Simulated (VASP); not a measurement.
# GeSe5 (R-3m) in VASP: single point with PBE

Aim: the single point of GeSe5 with PBE.

Everything below comes from runs of VASP 6.6.1. Logs are shortened: lines on timing, memory, paths and dates and some standing lists are left out, and cuts for length are marked.

### Step 1. The cell of the first run

It takes space group R-3m (No. 166, trigonal). The conventional cell has a = 7.211 Å, b = 7.211 Å, c = 10.413 Å, α = 90.00°, β = 90.00°, γ = 120.00°. Within 3.6 Å of Ge (site symmetry -3m) lie 8 Se at 2.71 to 3.32 Å. Se (site symmetry 2/m) has 2 Se at 2.61 Å and 2 Ge at 2.71 Å within 3.4 Å. Se (site symmetry 3m) has 3 Se at 2.61 Å and 1 Ge at 3.32 Å within 3.4 Å.

The cell was generated, and may not be a known phase.

### Step 2. Single point, PBE

The input, INCAR:

```
SYSTEM = GeSe5
PREC = Accurate ; ENCUT = 500
EDIFF = 1E-6 ; ISMEAR = 0
SIGMA = 0.1 ; LREAL = .False.
LASPH = .True. ; NELM = 120
ALGO = Normal ; ISIF = 2
LWAVE = .False. ; LCHARG = .False.
GGA = PE ; NBANDS = 31
GGA_COMPAT = .False.
```

The input, KPOINTS:

```
Automatic mesh
0
Gamma
  3 3 3
  0 0 0
```

The input, POSCAR:

```
GeSe5
1.0
    3.6055033823      2.0816383483      3.4708762537
   -3.6055033823      2.0816383483      3.4708762537
    0.0000000000     -4.1632766966      3.4708762537
Ge Se
1 5
Direct
    0.5000000000      0.5000000000      0.5000000000
    0.5000000000      0.0000000000      0.5000000000
    0.5000000000      0.5000000000      0.0000000000
    0.0000000000      0.5000000000      0.5000000000
    0.1813801366      0.1813801366      0.1813801366
    0.8186198634      0.8186198634      0.8186198634
```

Potentials or basis: VASP PAW PBE potentials, release 64 (Ge_d, Se).

Command:

```console
> cat potpaw_PBE.64/Ge_d/POTCAR potpaw_PBE.64/Se/POTCAR > POTCAR
> mpirun -np 1 vasp_std > vasp.out
```

OUTCAR:

```text
SYSTEM = GeSe5
   PREC = Accurate
   ENCUT = 500
   EDIFF = 1E-6
   ISMEAR = 0
   LREAL = .False.
   LASPH = .True.
   NELM = 120
   ISIF = 2
   GGA = PE

 ion  position               nearest neighbor table
   1  0.500  0.500  0.500-   3 2.71   3 2.71   4 2.71   2 2.71   2 2.71   4 2.71
   2  0.500  0.000  0.500-   5 2.61   6 2.61   1 2.71   1 2.71
   3  0.500  0.500  0.000-   5 2.61   6 2.61   1 2.71   1 2.71
   4  0.000  0.500  0.500-   5 2.61   6 2.61   1 2.71   1 2.71
   5  0.181  0.181  0.181-   3 2.61   2 2.61   4 2.61
   6  0.819  0.819  0.819-   3 2.61   2 2.61   4 2.61

  LATTYP: Found a trigonal (rhomboedric) cell.
 ALAT       =     5.4203187011
 COS(alpha) =     0.1150633848

  Lattice vectors:

 A1 = (   3.6055033823,   2.0816383483,   3.4708762537)
 A2 = (  -3.6055033823,   2.0816383483,   3.4708762537)
 A3 = (   0.0000000000,  -4.1632766966,   3.4708762537)

Analysis of symmetry for initial positions (statically):
=====================================================================
 Subroutine PRICEL returns:
 Original cell was already a primitive cell.

 Routine SETGRP: Setting up the symmetry group for a
 trigonal (rhombohedral) supercell.

 Subroutine GETGRP returns: Found 12 space group operations
 (whereof 12 operations were pure point group operations)
 out of a pool of 12 trial point group operations.

The static configuration has the point symmetry D_3d.

Analysis of symmetry for dynamics (positions and initial velocities):
=====================================================================
 Subroutine PRICEL returns:
 Original cell was already a primitive cell.

 Routine SETGRP: Setting up the symmetry group for a
 trigonal (rhombohedral) supercell.

 Subroutine GETGRP returns: Found 12 space group operations
 (whereof 12 operations were pure point group operations)
 out of a pool of 12 trial point group operations.

The dynamic configuration has the point symmetry D_3d.

 Subroutine INISYM returns: Found 12 space group operations
 (whereof 12 operations are pure point group operations),
 and found     1 'primitive' translations

----------------------------------------------------------------------------------------

                                     Primitive cell

  volume of cell :     156.3009

  direct lattice vectors                    reciprocal lattice vectors
     3.605503382  2.081638348  3.470876254     0.138676891  0.080065140  0.096037228
    -3.605503382  2.081638348  3.470876254    -0.138676891  0.080065140  0.096037228
     0.000000000 -4.163276697  3.470876254     0.000000000 -0.160130281  0.096037228

  length of vectors
     5.420318701  5.420318701  5.420318701     0.186721332  0.186721332  0.186721332

  position of ions in fractional coordinates (direct lattice)
     0.500000000  0.500000000  0.500000000
     0.500000000  1.000000000  0.500000000
     0.500000000  0.500000000  1.000000000
     1.000000000  0.500000000  0.500000000
     0.181380137  0.181380137  0.181380137
     0.818619863  0.818619863  0.818619863

  ion indices of the primitive-cell ions
   primitive index   ion index
                 1           1
                 2           2
                 3           3
                 4           4
                 5           5
                 6           6

----------------------------------------------------------------------------------------

 KPOINTS: Automatic mesh

Automatic generation of k-mesh.
 Grid dimensions read from file:
 generate k-points for:    3    3    3

 Generating k-lattice:

  Cartesian coordinates                     Fractional coordinates (reciprocal lattice)
     0.046225630  0.026688380  0.032012409     0.333333333 -0.000000000 -0.000000000
    -0.046225630  0.026688380  0.032012409    -0.000000000  0.333333333 -0.000000000
     0.000000000 -0.053376760  0.032012409    -0.000000000 -0.000000000  0.333333333

  Length of vectors
     0.062240444  0.062240444  0.062240444

  Shift w.r.t. Gamma in fractional coordinates (k-lattice)
     0.000000000  0.000000000  0.000000000

 Subroutine IBZKPT returns following result:
 ===========================================

 Found      6 irreducible k-points:

 Following reciprocal coordinates:
            Coordinates               Weight
  0.000000  0.000000  0.000000      1.000000
  0.333333  0.000000 -0.000000      6.000000
  0.333333  0.333333 -0.000000      6.000000
 -0.333333  0.333333  0.000000      6.000000
  0.333333  0.333333  0.333333      2.000000
 -0.333333  0.333333  0.333333      6.000000
   k-points           NKPTS =      6   k-points in BZ     NKDIM =      6   number of bands    NBANDS=     31
   number of dos      NEDOS =    301   number of ions     NIONS =      6
   total plane-waves  NPLWV =  64000
   dimension x,y,z NGX =    40 NGY =   40 NGZ =   40
   dimension x,y,z NGXF=    80 NGYF=   80 NGZF=   80
   ions per type =               1   5
   NGX,Y,Z   is equivalent  to a cutoff of  12.27, 12.27, 12.27 a.u.
   NGXF,Y,Z  is equivalent  to a cutoff of  24.54, 24.54, 24.54 a.u.
 SYSTEM =  GeSe5
   PREC   = accura    normal or accurate (medium, high low for compatibility)
   ISTART =      0    job   : 0-new  1-cont  2-samecut
   ICHARG =      2    charge: 1-file 2-atom 10-const
   ISPIN  =      1    spin polarized calculation?
   LNONCOLLINEAR =      F non collinear calculations
   LSORBIT =      F    spin-orbit coupling
   LASPH  =      T    aspherical Exc in radial PAW
   ENCUT  =  500.0 eV  36.75 Ry    6.06 a.u.   9.88  9.88  9.88*2*pi/ulx,y,z
   NELM   =    120;   NELMIN=  2; NELMDL= -5     # of ELM steps
   EDIFF  = 0.1E-05   stopping-criterion for ELM
   LREAL  =      F    real-space projection
   EDIFFG = 0.1E-04   stopping-criterion for IOM
   NSW    =      0    number of steps for IOM
   IBRION =     -1    ionic relax: 0-MD 1-quasi-New 2-CG
   NFREE  =      0    steps in history (QN), initial steepest desc. (CG)
   ISIF   =      2    stress and relaxation
   ISYM   =      2    0-nonsym 1-usesym 2-fastsym
   POTIM  = 0.5000    time-step for ionic-motion
   TEBEG  =    0.0;   TEEND  =   0.0 temperature during run
   PSTRESS=    0.0 pullay stress
   NELECT =      44.0000    total number of electrons
   NUPDOWN=      -1.0000    fix difference up-down
   EMIN   =  10.00;   EMAX   =-10.00  energy-range for DOS
   EFERMI =   0.00;   METHOD = LEGACY
   ISMEAR =     0;   SIGMA  =   0.10  broadening in eV -4-tet -1-fermi 0-gaus
   EFERMI_NEDOS =   21; number of points for ismear=-14 and -15
   IALGO  =     38    algorithm
   IMIX   =      4    mixing-type and parameters
     AMIX     =   0.40;   BMIX     =  1.00
     AMIX_MAG =   1.60;   BMIX_MAG =  1.00
  volume/ion in A,a.u.               =      26.05       175.80
  Fermi-wavevector in a.u.,A,eV,Ry     =   1.072931  2.027546 15.662773  1.151181
  Thomas-Fermi vector in A             =   2.208716
   LORBIT       =      0    0 simple, 1 ext, 2 COOP (PROOUT), +10 PAW based schemes
   GGA     = PE    functional components
   LHFCALC =     F    Hartree Fock is set to
   AEXX    =    0.0000 exact exchange contribution
   IVDW    =     0    specifies the selected vdW correction
   LEPSILON=     F    determine dielectric tensor
   LRPA    =     F    only Hartree local field effects (RPA)
 non-spin polarized calculation
 Gauss-broadening in eV      SIGMA  =   0.10
  energy-cutoff  :      500.00
  volume of cell :      156.30
 maximum number of plane-waves:      3986
   NGX = 19   NGY = 19   NGZ = 19

 number of electron      43.9999965 magnetization

 Free energy of the ion-electron system (eV)
  ---------------------------------------------------
  ext. energy  EPLUGINS =         0.00000000
  ---------------------------------------------------
  free energy    TOTEN  =       -21.33457215 eV

  energy without entropy =      -21.30525519  energy(sigma->0) =      -21.31991367

 E-fermi :   2.6601     XC(G=0):  -9.1386

 val. band max:        2.6185128469   @ k =  -0.3333   0.3333   0.3333
 cond. band min:       2.6790803053   @ k =   0.3333   0.3333   0.3333
 fundamental gap:      0.0605674584
 Fermi energy:         2.6601218969

 k-point     1 :       0.0000    0.0000    0.0000
  band No.  band energies     occupation
      1     -21.9667      2.00000
      2     -21.9667      2.00000
      3     -21.9596      2.00000
      4     -21.9410      2.00000
      5     -21.9410      2.00000
      6     -12.2248      2.00000
[... 23 lines left out ...]
     30       9.4982      0.00000
     31       9.5087      0.00000

 k-point     2 :       0.3333    0.0000   -0.0000
  band No.  band energies     occupation
      1     -21.9667      2.00000
      2     -21.9659      2.00000
      3     -21.9596      2.00000
      4     -21.9411      2.00000
      5     -21.9410      2.00000
      6     -11.9082      2.00000
[... 23 lines left out ...]
     30       9.1197      0.00000
     31      10.0235      0.00000

 k-point     3 :       0.3333    0.3333   -0.0000
  band No.  band energies     occupation
      1     -21.9663      2.00000
      2     -21.9655      2.00000
      3     -21.9597      2.00000
      4     -21.9411      2.00000
      5     -21.9411      2.00000
      6     -11.7493      2.00000
[... 23 lines left out ...]
     30       9.2259      0.00000
     31       9.8777      0.00000

 k-point     4 :      -0.3333    0.3333    0.0000
  band No.  band energies     occupation
      1     -21.9663      2.00000
      2     -21.9655      2.00000
      3     -21.9597      2.00000
      4     -21.9411      2.00000
      5     -21.9411      2.00000
      6     -11.5052      2.00000
[... 23 lines left out ...]
     30       9.1696      0.00000
     31      10.3227      0.00000

 k-point     5 :       0.3333    0.3333    0.3333
  band No.  band energies     occupation
      1     -21.9655      2.00000
      2     -21.9655      2.00000
      3     -21.9597      2.00000
      4     -21.9411      2.00000
      5     -21.9411      2.00000
      6     -11.7710      2.00000
[... 23 lines left out ...]
     30       9.6534      0.00000
     31       9.6534      0.00000

 k-point     6 :      -0.3333    0.3333    0.3333
  band No.  band energies     occupation
      1     -21.9655      2.00000
      2     -21.9655      2.00000
      3     -21.9598      2.00000
      4     -21.9411      2.00000
      5     -21.9411      2.00000
      6     -11.5043      2.00000
[... 23 lines left out ...]
     30       9.6368      0.00000
     31       9.9721      0.00000

------------------------ aborting loop because EDIFF is reached ----------------------------------------

  FORCE on cell =-STRESS in cart. coord.  units (eV):
  Direction    XX          YY          ZZ          XY          YZ          ZX
  --------------------------------------------------------------------------------------
  -------------------------------------------------------------------------------------
  Total       -0.3983414     -0.3983414     -0.4306002      0.0000000      0.0000000      0.0000000
  in kB       -4.0832359     -4.0832359     -4.4139078      0.0000000      0.0000000      0.0000000
  external PRESSURE =      -4.1934599 kB  Pullay stress =       0.0000000 kB

 VOLUME and BASIS-vectors are now :
 -----------------------------------------------------------------------------
  energy-cutoff  :      500.00
  volume of cell :      156.30
      direct lattice vectors                 reciprocal lattice vectors
     3.605503382  2.081638348  3.470876254     0.138676891  0.080065140  0.096037228
    -3.605503382  2.081638348  3.470876254    -0.138676891  0.080065140  0.096037228
     0.000000000 -4.163276697  3.470876254     0.000000000 -0.160130281  0.096037228

 POSITION                                       TOTAL-FORCE (eV/Angst)
 -----------------------------------------------------------------------------------
      0.00000      0.00000      5.20631        -0.000000     -0.000000     -0.000000
      1.80275     -1.04082      3.47088         0.000000     -0.000000     -0.000000
      0.00000      2.08164      3.47088         0.000000     -0.000000     -0.000000
     -1.80275     -1.04082      3.47088         0.000000     -0.000000     -0.000000
      0.00000      0.00000      1.88864         0.000000      0.000000      0.109975
      0.00000      0.00000      8.52398         0.000000     -0.000000     -0.109975
 -----------------------------------------------------------------------------------
    total drift:                               -0.000000      0.000000     -0.000000

  FREE ENERGIE OF THE ION-ELECTRON SYSTEM (eV)
  ---------------------------------------------------
  free  energy   TOTEN  =       -21.3345721479 eV

  energy  without entropy=      -21.3052551867  energy(sigma->0) =      -21.31991367
```

It took 23 s on 1 thread of Intel Xeon 8481C, shared host; peak memory 0.24 GiB.

What came out:

```
Free energy            : -21.3346 eV
Pressure               : -0.4 GPa
Largest force          : 0.110 eV/Å
Band gap on the k mesh : zero (bands 22 and 23 overlap by 0.44 eV)
```

Forces in eV/Å, atoms in the order of the input:
```
Ge   0.000  0.000  0.000
Se   0.000  0.000  0.000
Se   0.000  0.000  0.000
Se   0.000  0.000  0.000
Se   0.000  0.000  0.110
Se   0.000  0.000 -0.110
```

Levels at points of the mesh, in eV from the Fermi level:
```tsv
k point	band 19	band 20	band 21	band 22	band 23	band 24	band 25	band 26
(0.00, 0.00, 0.00)	-1.38	-1.38	-0.94	-0.94	-0.38	2.70	2.70	3.46
```

Caveat: the k points lie up to 0.39 Å⁻¹ apart.

The gap in the log of VASP goes by the Fermi energy; the results here count the filled bands.